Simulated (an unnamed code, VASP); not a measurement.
RbTl in VASP and in the unnamed code

The input INCAR:

```
PREC     = Accurate       # precision mode
ENCUT    = 600            # plane-wave cutoff, eV
EDIFF    = 1E-6           # SCF threshold, eV
ISMEAR   = 0              # smearing method
SIGMA    = 0.1            # smearing width, eV
LREAL    = F              # projectors in reciprocal space
LASPH    = T              # aspherical terms in the spheres
NELM     = 100            # most SCF steps
ALGO     = Fast           # electronic algorithm
ISIF     = 3              # what is computed and relaxed
LWAVE    = F              # write WAVECAR
LCHARG   = F              # write CHGCAR
GGA      = PE             # functional
IBRION   = 2              # ionic algorithm
NSW      = 100            # ionic steps
EDIFFG   = -0.01          # ionic threshold
```

KPOINTS

```
Automatic mesh
0
Gamma
  14 14 14
```

The input POSCAR:

```
RbTl
1.0
    4.1604086282      0.0000000000      0.0000000000
    0.0000000000      4.1604086282      0.0000000000
    0.0000000000      0.0000000000      4.1604086282
Rb Tl
1 1
Direct
    0.0000000000      0.0000000000      0.0000000000
    0.5000000000      0.5000000000      0.5000000000
```

Input for the unnamed code:

```yaml
crystal:
  lattice:
    - [4.1604086282, 0.0, 0.0]
    - [0.0, 4.1604086282, 0.0]
    - [0.0, 0.0, 4.1604086282]
  atoms:
    - { symbol: Rb, position: [0.0, 0.0, 0.0] }
    - { symbol: Tl, position: [0.5, 0.5, 0.5] }
basis:
  ecutwfc: 420
kpoints:
  mp_grid: { grid: [14, 14, 14] }
hamiltonian:
  xc: pbe
scf:
  occupations: { method: gaussian, width: 0.1 }
output:
  forces: true
  stress: true
  eigenvalues: true
relax:
  adjacent_minimum: "off"
  f_tol: 0.01
  max_steps: 80
  cell: { stress_tol: 0.05 }
```

Alike in both runs: task relaxation of cell and atoms; functional PBE; k mesh 14 × 14 × 14; occupations gaussian, width 0.1 eV; no spin polarisation.

|  | VASP | unnamed code |
| --- | --- | --- |
| version | VASP 6.6.1 | unnamed code |
| potentials or method | VASP PAW PBE potentials, release 64 (Rb_sv, Tl_d), cutoff 600 eV | scalar-relativistic, plane waves, PAW |
| valence electrons in the cell | 22 | 22 |

|  | VASP | unnamed code | unnamed code less VASP |
| --- | --- | --- | --- |
| gap on the k mesh at the Fermi level, each at its own relaxed structure (eV) | none | none | - |
| relaxed volume (Å³/atom) | 45.29 | 45.31 | +0.020 |
| relaxed cell length with the largest relative difference (Å) | 4.491 | 4.492 | +0.0007 |

A gap of «none» marks a metal or a gap that the smearing closes.

Spin-orbit coupling is off throughout. Noted on VASP's run: the volume moved by over 15 %.

Time and hardware:

- unnamed code: 35 s of wall time on 1 thread of an Intel Xeon Platinum 8488C (Sapphire Rapids), started by `dft run input.yaml --threads 1 --pin off --max-ram 2560MiB --backend cpu --events-out ev --progress --plain --runs-dir out`.

Each run was timed once on a shared host, so it is rough. The unnamed code's time covers its whole relaxation, of 6 steps. The unnamed code was a development build. These times show the scale of the cost.
